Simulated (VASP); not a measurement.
# AlSn in VASP: a series of runs

AlSn is run at these levels: PBE; tasks: single point.

Everything below comes from runs of VASP 6.6.1. Logs are shortened: lines on timing, memory, paths and dates and some standing lists are left out, and cuts for length are marked.

## (1) The cell of the first run

Symmetry: P-6m2, No. 187, hexagonal system. Conventional cell: a = 4.198 Å, b = 4.198 Å, c = 3.307 Å, α = 90.00°, β = 90.00°, γ = 120.00°. Within 3.9 Å of Sn (site symmetry -6m2) lie 6 Al at 2.93 Å and 2 Sn at 3.31 Å. Al (site symmetry -6m2) has 6 Sn at 2.93 Å and 2 Al at 3.31 Å within 3.9 Å.

## (2) Single point, PBE

Contents of INCAR:

```
PREC = Accurate ; ENCUT = 500
EDIFF = 1E-6 ; ISMEAR = 0
SIGMA = 0.024 ; LREAL = False
LASPH = True ; NELM = 120
ALGO = Normal ; ISIF = 2
LWAVE = False ; LCHARG = False
GGA = PE ; NBANDS = 16
GGA_COMPAT = False
```

Contents of KPOINTS:

```
regular mesh
0
Gamma
  7 7 8
```

Contents of POSCAR:

```
AlSn
1.0
    4.1981056157      0.0000000000      0.0000000000
   -2.0990528078      3.6356661109      0.0000000000
    0.0000000000      0.0000000000      3.3068470000
Sn Al
1 1
Direct
    0.3333333333      0.6666666667      0.5000000000
    0.0000000000      0.0000000000      0.0000000000
```

Potentials or basis: VASP PAW PBE potentials, release 64 (Sn_d, Al).

Launch:

```
> cat potpaw_PBE.64/Sn_d/POTCAR potpaw_PBE.64/Al/POTCAR > POTCAR
> mpirun -np 1 vasp_std > vasp.out
```

OUTCAR:

```text
PREC = Accurate
   ENCUT = 500
   EDIFF = 1E-6
   ISMEAR = 0
   LREAL = False
   LASPH = True
   NELM = 120
   ISIF = 2
   GGA = PE

 ion  position               nearest neighbor table
   1  0.333  0.667  0.500-   2 2.93   2 2.93   2 2.93   2 2.93   2 2.93   2 2.93
   2  0.000  0.000  0.000-   1 2.93   1 2.93   1 2.93   1 2.93   1 2.93   1 2.93

  LATTYP: Found a hexagonal cell.
 ALAT       =     4.1981056157
 C/A-ratio  =     0.7876998110

  Lattice vectors:

 A1 = (   4.1981056157,   0.0000000000,   0.0000000000)
 A2 = (  -2.0990528078,   3.6356661109,   0.0000000000)
 A3 = (   0.0000000000,   0.0000000000,   3.3068470000)

Analysis of symmetry for initial positions (statically):
=====================================================================
 Subroutine PRICEL returns:
 Original cell was already a primitive cell.

 Routine SETGRP: Setting up the symmetry group for a
 hexagonal supercell.

 Subroutine GETGRP returns: Found 12 space group operations
 (whereof 12 operations were pure point group operations)
 out of a pool of 24 trial point group operations.

The static configuration has the point symmetry D_3h.

Analysis of symmetry for dynamics (positions and initial velocities):
=====================================================================
 Subroutine PRICEL returns:
 Original cell was already a primitive cell.

 Routine SETGRP: Setting up the symmetry group for a
 hexagonal supercell.

 Subroutine GETGRP returns: Found 12 space group operations
 (whereof 12 operations were pure point group operations)
 out of a pool of 24 trial point group operations.

The dynamic configuration has the point symmetry D_3h.

 Subroutine INISYM returns: Found 12 space group operations
 (whereof 12 operations are pure point group operations),
 and found     1 'primitive' translations

----------------------------------------------------------------------------------------

                                     Primitive cell

  volume of cell :      50.4721

  direct lattice vectors                    reciprocal lattice vectors
     4.198105616  0.000000000  0.000000000     0.238202678  0.137526380  0.000000000
    -2.099052808  3.635666111  0.000000000     0.000000000  0.275052760  0.000000000
     0.000000000  0.000000000  3.306847000     0.000000000  0.000000000  0.302402863

  length of vectors
     4.198105616  4.198105616  3.306847000     0.275052760  0.275052760  0.302402863

  position of ions in fractional coordinates (direct lattice)
     0.333333333  0.666666667  0.500000000
     0.000000000  0.000000000  0.000000000

  ion indices of the primitive-cell ions
   primitive index   ion index
                 1           1
                 2           2

----------------------------------------------------------------------------------------

 KPOINTS: regular mesh

Automatic generation of k-mesh.
 Grid dimensions read from file:
 generate k-points for:    7    7    8

 Generating k-lattice:

  Cartesian coordinates                     Fractional coordinates (reciprocal lattice)
     0.034028954  0.019646626  0.000000000     0.142857143  0.000000000  0.000000000
     0.000000000  0.039293251  0.000000000     0.000000000  0.142857143  0.000000000
     0.000000000  0.000000000  0.037800358     0.000000000  0.000000000  0.125000000

  Length of vectors
     0.039293251  0.039293251  0.037800358

  Shift w.r.t. Gamma in fractional coordinates (k-lattice)
     0.000000000  0.000000000  0.000000000

 Subroutine IBZKPT returns following result:
 ===========================================

 Found     40 irreducible k-points:

 Following reciprocal coordinates:
            Coordinates               Weight
  0.000000  0.000000  0.000000      1.000000
  0.142857  0.000000  0.000000      6.000000
  0.285714  0.000000  0.000000      6.000000
  0.428571  0.000000  0.000000      6.000000
  0.142857  0.142857  0.000000      6.000000
  0.285714  0.142857  0.000000     12.000000
[... 16 lines left out ...]
  0.428571  0.142857  0.250000     12.000000
  0.285714  0.285714  0.250000     12.000000
 [... further k-points ...]
   k-points           NKPTS =     40   k-points in BZ     NKDIM =     40   number of bands    NBANDS=     16
   number of dos      NEDOS =    301   number of ions     NIONS =      2
   total plane-waves  NPLWV =  24576
   dimension x,y,z NGX =    32 NGY =   32 NGZ =   24
   dimension x,y,z NGXF=    64 NGYF=   64 NGZF=   48
   ions per type =               1   1
   NGX,Y,Z   is equivalent  to a cutoff of  12.67, 12.67, 12.07 a.u.
   NGXF,Y,Z  is equivalent  to a cutoff of  25.34, 25.34, 24.13 a.u.
 SYSTEM =  unknown system
   PREC   = accura    normal or accurate (medium, high low for compatibility)
   ISTART =      0    job   : 0-new  1-cont  2-samecut
   ICHARG =      2    charge: 1-file 2-atom 10-const
   ISPIN  =      1    spin polarized calculation?
   LNONCOLLINEAR =      F non collinear calculations
   LSORBIT =      F    spin-orbit coupling
   LASPH  =      T    aspherical Exc in radial PAW
   ENCUT  =  500.0 eV  36.75 Ry    6.06 a.u.   7.65  7.65  6.03*2*pi/ulx,y,z
   NELM   =    120;   NELMIN=  2; NELMDL= -5     # of ELM steps
   EDIFF  = 0.1E-05   stopping-criterion for ELM
   LREAL  =      F    real-space projection
   EDIFFG = 0.1E-04   stopping-criterion for IOM
   NSW    =      0    number of steps for IOM
   IBRION =     -1    ionic relax: 0-MD 1-quasi-New 2-CG
   NFREE  =      0    steps in history (QN), initial steepest desc. (CG)
   ISIF   =      2    stress and relaxation
   ISYM   =      2    0-nonsym 1-usesym 2-fastsym
   POTIM  = 0.5000    time-step for ionic-motion
   TEBEG  =    0.0;   TEEND  =   0.0 temperature during run
   PSTRESS=    0.0 pullay stress
   NELECT =      17.0000    total number of electrons
   NUPDOWN=      -1.0000    fix difference up-down
   EMIN   =  10.00;   EMAX   =-10.00  energy-range for DOS
   EFERMI =   0.00;   METHOD = LEGACY
   ISMEAR =     0;   SIGMA  =   0.02  broadening in eV -4-tet -1-fermi 0-gaus
   EFERMI_NEDOS =   21; number of points for ismear=-14 and -15
   IALGO  =     38    algorithm
   IMIX   =      4    mixing-type and parameters
     AMIX     =   0.40;   BMIX     =  1.00
     AMIX_MAG =   1.60;   BMIX_MAG =  1.00
  volume/ion in A,a.u.               =      25.24       170.30
  Fermi-wavevector in a.u.,A,eV,Ry     =   1.139044  2.152482 17.652500  1.297422
  Thomas-Fermi vector in A             =   2.275748
   LORBIT       =      0    0 simple, 1 ext, 2 COOP (PROOUT), +10 PAW based schemes
   GGA     = PE    functional components
   LHFCALC =     F    Hartree Fock is set to
   AEXX    =    0.0000 exact exchange contribution
   IVDW    =     0    specifies the selected vdW correction
   LEPSILON=     F    determine dielectric tensor
   LRPA    =     F    only Hartree local field effects (RPA)
 non-spin polarized calculation
 Gauss-broadening in eV      SIGMA  =   0.02
  energy-cutoff  :      500.00
  volume of cell :       50.47
 maximum number of plane-waves:      1308
 NGX is ok and might be reduce to    32
   NGX = 15   NGY = 15   NGZ = 13

 number of electron      16.9999993 magnetization

 Free energy of the ion-electron system (eV)
  ---------------------------------------------------
  ext. energy  EPLUGINS =         0.00000000
  ---------------------------------------------------
  free energy    TOTEN  =        -7.20122790 eV

  energy without entropy =       -7.20111776  energy(sigma->0) =       -7.20117283

 E-fermi :   6.4262     XC(G=0):  -9.5626

 val. band max:        6.3552125883   @ k =   0.2857   0.2857   0.2500
 cond. band min:       6.4376214425   @ k =   0.0000   0.0000   0.1250
 fundamental gap:      0.0824088542
 Fermi energy:         6.4261773430

 k-point     1 :       0.0000    0.0000    0.0000
  band No.  band energies     occupation
      1     -14.9282      2.00000
      2     -14.8266      2.00000
      3     -14.8266      2.00000
      4     -14.8046      2.00000
      5     -14.8046      2.00000
      6      -4.0209      2.00000
[... 8 lines left out ...]
     15      17.9996      0.00000
     16      19.2261      0.00000

 k-point     2 :       0.1429    0.0000    0.0000
  band No.  band energies     occupation
      1     -14.9266      2.00000
      2     -14.8270      2.00000
      3     -14.8229      2.00000
      4     -14.8058      2.00000
      5     -14.8049      2.00000
      6      -3.8099      2.00000
[... 8 lines left out ...]
     15      16.5357      0.00000
     16      18.8246      0.00000

 k-point     3 :       0.2857    0.0000    0.0000
  band No.  band energies     occupation
      1     -14.9232      2.00000
      2     -14.8280      2.00000
      3     -14.8145      2.00000
      4     -14.8084      2.00000
      5     -14.8056      2.00000
      6      -3.2023      2.00000
[... 8 lines left out ...]
     15      16.0827      0.00000
     16      17.8656      0.00000

 k-point     4 :       0.4286    0.0000    0.0000
  band No.  band energies     occupation
      1     -14.9207      2.00000
      2     -14.8286      2.00000
      3     -14.8106      2.00000
      4     -14.8078      2.00000
      5     -14.8062      2.00000
      6      -2.3856      2.00000
[... 8 lines left out ...]
     15      15.8085      0.00000
     16      17.4907      0.00000
[... 324 lines left out ...]
 k-point    22 :       0.2857    0.1429    0.2500
  band No.  band energies     occupation
      1     -14.8450      2.00000
      2     -14.8398      2.00000
      3     -14.8333      2.00000
      4     -14.8205      2.00000
      5     -14.8076      2.00000
      6      -1.7812      2.00000
[... 8 lines left out ...]
     15      16.8553      0.00000
     16      18.2756      0.00000

 k-point    23 :       0.4286    0.1429    0.2500
  band No.  band energies     occupation
      1     -14.8464      2.00000
      2     -14.8404      2.00000
      3     -14.8328      2.00000
      4     -14.8185      2.00000
      5     -14.8055      2.00000
      6      -1.2060      2.00000
[... 8 lines left out ...]
     15      16.9100      0.00000
     16      19.1102      0.00000

 k-point    24 :       0.2857    0.2857    0.2500
  band No.  band energies     occupation
      1     -14.8453      2.00000
      2     -14.8421      2.00000
      3     -14.8297      2.00000
      4     -14.8172      2.00000
      5     -14.8087      2.00000
      6      -1.0956      2.00000
[... 8 lines left out ...]
     15      18.6250      0.00000
     16      18.6793      0.00000

 [... further k-points ...]

------------------------ aborting loop because EDIFF is reached ----------------------------------------

  FORCE on cell =-STRESS in cart. coord.  units (eV):
  Direction    XX          YY          ZZ          XY          YZ          ZX
  --------------------------------------------------------------------------------------
  -------------------------------------------------------------------------------------
  Total       -0.0139750     -0.0139750      0.2407485     -0.0000000     -0.0000000      0.0000000
  in kB       -0.4436205     -0.4436205      7.6422773     -0.0000000     -0.0000000      0.0000000
  external PRESSURE =       2.2516788 kB  Pullay stress =       0.0000000 kB

 VOLUME and BASIS-vectors are now :
 -----------------------------------------------------------------------------
  energy-cutoff  :      500.00
  volume of cell :       50.47
      direct lattice vectors                 reciprocal lattice vectors
     4.198105616  0.000000000  0.000000000     0.238202678  0.137526380  0.000000000
    -2.099052808  3.635666111  0.000000000     0.000000000  0.275052760  0.000000000
     0.000000000  0.000000000  3.306847000     0.000000000  0.000000000  0.302402863

 POSITION                                       TOTAL-FORCE (eV/Angst)
 -----------------------------------------------------------------------------------
     -0.00000      2.42378      1.65342        -0.000000     -0.000000      0.000000
      0.00000      0.00000      0.00000         0.000000      0.000000      0.000000
 -----------------------------------------------------------------------------------
    total drift:                                0.000000     -0.000000     -0.000000

  FREE ENERGIE OF THE ION-ELECTRON SYSTEM (eV)
  ---------------------------------------------------
  free  energy   TOTEN  =        -7.2012278983 eV

  energy  without entropy=       -7.2011177639  energy(sigma->0) =       -7.20117283
```

It took 20 s on 1 thread of Intel Xeon 8481C, shared host; peak memory 0.18 GiB.

Results:

| Item | Value |
| --- | --- |
| Free energy | -7.2012 eV |
| Pressure | 0.2 GPa |
| Band gap on the k mesh | zero (an odd number of electrons rules out a gap without spin polarisation) |

Caveat: spin-orbit coupling is left out, which moves the levels of the heavy elements.

## (3) Single point, PBE

Contents of INCAR:

```
SYSTEM = AlSn
PREC = Accurate
ENCUT = 500
EDIFF = 1E-6
ISMEAR = -1
SIGMA = 0.05
LREAL = .False.
LASPH = .True.
NELM = 120
ALGO = Normal
ISIF = 2
LWAVE = .False.
LCHARG = .False.
GGA = PE
NBANDS = 16
GGA_COMPAT = .False.
```

Contents of KPOINTS:

```
regular mesh
0
Gamma
  6 6 7
  0 0 0
```

Contents of POSCAR:

```
AlSn
1.0
    4.1981056157     -0.0419810562      0.0000000000
   -2.1354094689      3.6566566390      0.0000000000
    0.0000000000      0.0000000000      3.3068470000
Sn Al
1 1
Direct
    0.3333333333      0.6666666667      0.5000000000
    0.0000000000      0.0000000000      0.0000000000
```

Potentials or basis: VASP PAW PBE potentials, release 64 (Sn_d, Al).

Launch:

```
> cat potpaw_PBE.64/Sn_d/POTCAR potpaw_PBE.64/Al/POTCAR > POTCAR
> mpirun -np 1 vasp_std > vasp.out
```

OUTCAR:

```text
SYSTEM = AlSn
   PREC = Accurate
   ENCUT = 500
   EDIFF = 1E-6
   ISMEAR = -1
   LREAL = .False.
   LASPH = .True.
   NELM = 120
   ISIF = 2
   GGA = PE

 ion  position               nearest neighbor table
   1  0.333  0.667  0.500-   2 2.92   2 2.92   2 2.93   2 2.93   2 2.95   2 2.95
   2  0.000  0.000  0.000-   1 2.92   1 2.92   1 2.93   1 2.93   1 2.95   1 2.95

  LATTYP: Found a simple monoclinic cell.
 ALAT       =     4.1618018890
 B/A-ratio  =     0.7945709787
 C/A-ratio  =     1.0087735139
 COS(beta)  =    -0.4869160342

  Lattice vectors:

 A1 = (   2.0626961468,   3.6146755828,   0.0000000000)
 A2 = (   0.0000000000,   0.0000000000,  -3.3068470000)
 A3 = (  -4.1981056157,   0.0419810562,   0.0000000000)

Analysis of symmetry for initial positions (statically):
=====================================================================
 Subroutine PRICEL returns:
 Original cell was already a primitive cell.

[... 165 lines left out ...]
  free energy    TOTEN  =        -7.22581777 eV

  energy without entropy =       -7.22278185  energy(sigma->0) =       -7.22429981

 E-fermi :   6.4613     XC(G=0):  -9.5654

 val. band max:        6.4480521514   @ k =   0.0000   0.0000   0.1429
 cond. band min:       6.5564648199   @ k =   0.0000   0.0000   0.1429
 fundamental gap:      0.1084126685
 Fermi energy:         6.4613029271

 k-point     1 :       0.0000    0.0000    0.0000
  band No.  band energies     occupation
      1     -14.9479      2.00000
      2     -14.8252      2.00000
      3     -14.8241      2.00000
      4     -14.8194      2.00000
      5     -14.8175      2.00000
      6      -4.0269      2.00000
[... 433 lines left out ...]
      3     -14.8319      2.00000
      4     -14.8250      2.00000
      5     -14.8027      2.00000
      6      -1.8574      2.00000
[... 8 lines left out ...]
     15      16.4170      0.00000
     16      16.8411      0.00000

 [... further k-points ...]

------------------------ aborting loop because EDIFF is reached ----------------------------------------

  FORCE on cell =-STRESS in cart. coord.  units (eV):
  Direction    XX          YY          ZZ          XY          YZ          ZX
  --------------------------------------------------------------------------------------
  -------------------------------------------------------------------------------------
  Total        0.3939219      0.3940196     -1.0287161      0.2373159      0.0000000      0.0000000
  in kB       12.5058354     12.5089358    -32.6586402      7.5340641      0.0000000      0.0000000
  external PRESSURE =      -2.5479563 kB  Pullay stress =       0.0000000 kB

 VOLUME and BASIS-vectors are now :
 -----------------------------------------------------------------------------
  energy-cutoff  :      500.00
  volume of cell :       50.47
      direct lattice vectors                 reciprocal lattice vectors
     4.198105616 -0.041981056  0.000000000     0.239601902  0.139922399  0.000000000
    -2.135409469  3.656656639  0.000000000     0.002750803  0.275080269  0.000000000
     0.000000000  0.000000000  3.306847000     0.000000000  0.000000000  0.302402863

 POSITION                                       TOTAL-FORCE (eV/Angst)
 -----------------------------------------------------------------------------------
     -0.02424      2.42378      1.65342        -0.084151     -0.001950      0.000000
      0.00000      0.00000      0.00000         0.084151      0.001950      0.000000
 -----------------------------------------------------------------------------------
    total drift:                               -0.000363      0.000059      0.000000

  FREE ENERGIE OF THE ION-ELECTRON SYSTEM (eV)
  ---------------------------------------------------
  free  energy   TOTEN  =        -7.2258177669 eV

  energy  without entropy=       -7.2227818507  energy(sigma->0) =       -7.22429981
```

Run time: 59 s. Hardware: 1 thread of Intel Xeon (Emerald Rapids), shared host; peak memory 0.2 GiB.

Results:

```yaml
Free_energy: -7.2258 eV
Pressure: -0.3 GPa
Largest_force: 0.084 eV/Å
Band_gap_on_the_k_mesh: zero (an odd number of electrons rules out a gap without spin polarisation)
```

Forces in eV/Å, atoms in the order of the input:
```
Sn  -0.084 -0.002  0.000
Al   0.084  0.002  0.000
```

Stress tensor (GPa, compression positive):
```
 1.25  0.75  0.00
 0.75  1.25  0.00
 0.00  0.00 -3.27
```

Levels at points of the mesh, in eV from the Fermi level:
```
           k point  band 6  band 7  band 8  band 9  band 10  band 11
(0.00, 0.00, 0.00)  -10.49   -0.31   -0.20    0.64     2.56     2.99
(0.50, 0.00, 0.00)   -8.60   -6.37   -1.97    0.43     4.45     6.41
(0.00, 0.50, 0.00)   -8.66   -6.37   -1.87    0.56     4.39     6.45
(0.50, 0.50, 0.00)   -8.72   -6.36   -1.76    0.69     4.32     6.48
```

Caveat: spin-orbit coupling is left out, which moves the levels of the heavy elements.

The gap in the log of VASP goes by the Fermi energy; the results here count the filled bands.